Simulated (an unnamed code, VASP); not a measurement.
## One calculation of Si2Mo, two programs

Contents of INCAR:

```
ALGO     = Fast           # electronic algorithm
EDIFF    = 1E-7           # SCF threshold, eV
ENCUT    = 520            # plane-wave cutoff, eV
GGA      = PE             # functional
ISIF     = 2              # what is computed and relaxed
ISMEAR   = 0              # smearing method
LASPH    = T              # aspherical terms in the spheres
LCHARG   = F              # write CHGCAR
LREAL    = F              # projectors in reciprocal space
LWAVE    = F              # write WAVECAR
NBANDS   = 18             # bands
NELM     = 100            # most SCF steps
PREC     = Accurate       # precision mode
SIGMA    = 0.15           # smearing width, eV
```

Contents of KPOINTS:

```
k-points
0
Gamma
  20 20 20
```

POSCAR

```
Si2Mo
1.0
   -1.6808027472      1.5360446158      3.9365100056
    1.6808027472     -1.5360446158      3.9365100056
    1.6808027472      1.5360446158     -3.9365100056
Si Mo
2 1
Direct
    0.3350991396      0.3350991396      0.0000000000
    0.6649008604      0.6649008604      0.0000000000
    0.0000000000      0.0000000000      0.0000000000
```

Input for the unnamed code:

```yaml
crystal:
  lattice:
    - [-1.6808027472, 1.5360446158, 3.9365100056]
    - [1.6808027472, -1.5360446158, 3.9365100056]
    - [1.6808027472, 1.5360446158, -3.9365100056]
  atoms:
    - { symbol: Si, position: [0.3350991396, 0.3350991396, 0.0] }
    - { symbol: Si, position: [0.6649008604, 0.6649008604, 0.0] }
    - { symbol: Mo, position: [0.0, 0.0, 0.0] }
basis:
  ecutwfc: 420
kpoints:
  mp_grid: { grid: [20, 20, 20] }
hamiltonian:
  xc: pbe
scf:
  occupations: { method: gaussian, width: 0.15 }
output:
  forces: true
  stress: true
  eigenvalues: true
```

Change from the starting cell: strain +0.0450 x Voigt [1, -1, 0, 0, 0, 0], atoms carried along.

Alike in both runs: task single point; functional PBE; k mesh 20 × 20 × 20; occupations gaussian, width 0.15 eV; no spin polarisation.

|  | VASP | unnamed code |
| --- | --- | --- |
| version | VASP 6.6.1 | unnamed code |
| potentials or method | VASP PAW PBE potentials, release 64 (Si, Mo_sv) | scalar-relativistic, plane waves, PAW |
| plane-wave cutoff (eV) | 520 | 420 |
| valence electrons in the cell | 22 | 22 |

|  | VASP | unnamed code | unnamed code less VASP |
| --- | --- | --- | --- |
| gap on the k mesh at the Fermi level (eV) | none | none | - |
| pressure (GPa) | 0.9 | 0.8 | -0.15 |
| traceless stress, the component that is largest in VASP (GPa) | 12.58 | 12.57 | -0.011 |
| rms of the force components (eV/Å) | 0.002 | 0.004 | +0.0018 |

Atom by atom the forces differ by 0.002 eV/Å (rms over components). A gap of «none» marks a metal or a gap that the smearing closes.

Cost of the runs:

|  | unnamed code | VASP |
| --- | --- | --- |
| wall time | 39 s | not given |
| run on | 1 thread | 1 core |
| processor | Arm Neoverse V2 | virtual AMD Turin |
| launch command | `dft run input.yaml --threads 1 --pin off --max-ram 2560MiB --backend cpu --events-out ev --progress --plain --runs-dir out` | `mpirun -np 1 vasp_std > vasp.out` |

Each time is that of a single run on a host shared with other jobs, which can slow it. A time includes anything else that the run computed. The unnamed code was a development build. These times show the scale of the cost.
